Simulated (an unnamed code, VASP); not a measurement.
## Two plane-wave programs on Hg

INCAR

```
  AGGAC = 1.0
  AGGAX = 1.0
  ALDAC = 0.0
  ALDAX = 1.0
  ALGO = Normal
  EDIFF = 1E-7
  EDIFFG = -0.01
  ENCUT = 550
  GGA = B5
  GGA_COMPAT = F
  IBRION = 2
  ISIF = 3
  ISMEAR = -1
  LASPH = T
  LCHARG = F
  LREAL = F
  LWAVE = F
  NELM = 120
  NELMIN = 4
  NSW = 80
  PREC = Accurate
  SIGMA = 0.1
```

KPOINTS

```
k-points
0
Gamma
  11 11 11
```

The input POSCAR:

```
Hg
1.0
    1.7290008993      0.9982391346      2.2280000000
   -1.7290008993      0.9982391346      2.2280000000
    0.0000000000     -1.9964782693      2.2280000000
Hg
1
Direct
    1.0000000000      0.0000000000      0.0000000000
```

Input for the unnamed code:

```yaml
crystal:
  lattice:
    - [1.7290008993, 0.9982391346, 2.228]
    - [-1.7290008993, 0.9982391346, 2.228]
    - [0.0, -1.9964782693, 2.228]
  atoms:
    - { symbol: Hg, position: [1.0, 0.0, 0.0] }
hamiltonian:
  xc: blyp
  pseudopotentials:
    kind: paw
    paw:
      Hg: "pseudopotentials/Hg.paw"
basis:
  ecutwfc: 420
  fft_grid_basis: typed
kpoints:
  mp_grid: { grid: [11, 11, 11], shift: [0, 0, 0] }
magnetization:
  spin_polarized: false
scf:
  occupations: { method: fermi_dirac, width: 0.1 }
relax:
  max_steps: 60
  f_tol: 0.01
  cell: {}
```

Alike in both runs: task relaxation of cell and atoms; functional BLYP; k mesh 11 × 11 × 11; occupations fermi-dirac, width 0.1 eV; no spin polarisation.

|  | VASP | unnamed code |
| --- | --- | --- |
| version | VASP 6.6.1 | unnamed code |
| potentials or method | VASP PAW PBE potentials, release 64 (Hg_sv_GW), cutoff 550 eV | plane waves (420 eV) with PAW, scalar-relativistic |
| valence electrons in the cell | 20 | 20 |

VASP gave:

| Item | Value |
| --- | --- |
| relaxed volume (Å³/atom) | 35.38 |
| relaxed length of the cell vector where the two differ most in proportion (Å) | 3.651 |

Question: Estimate the unnamed code's values.

Answer: Relaxed volume (Å³/atom): 127.82; relaxed length of the cell vector where the two differ most in proportion (Å): 5.235.

VASP's potentials were made for PBE, not for BLYP. One of these differences is far larger than is usual between the two programs; its cause wasn't traced.

Spin-orbit coupling is off throughout. Noted on VASP's run: the volume moved by over 15 %.
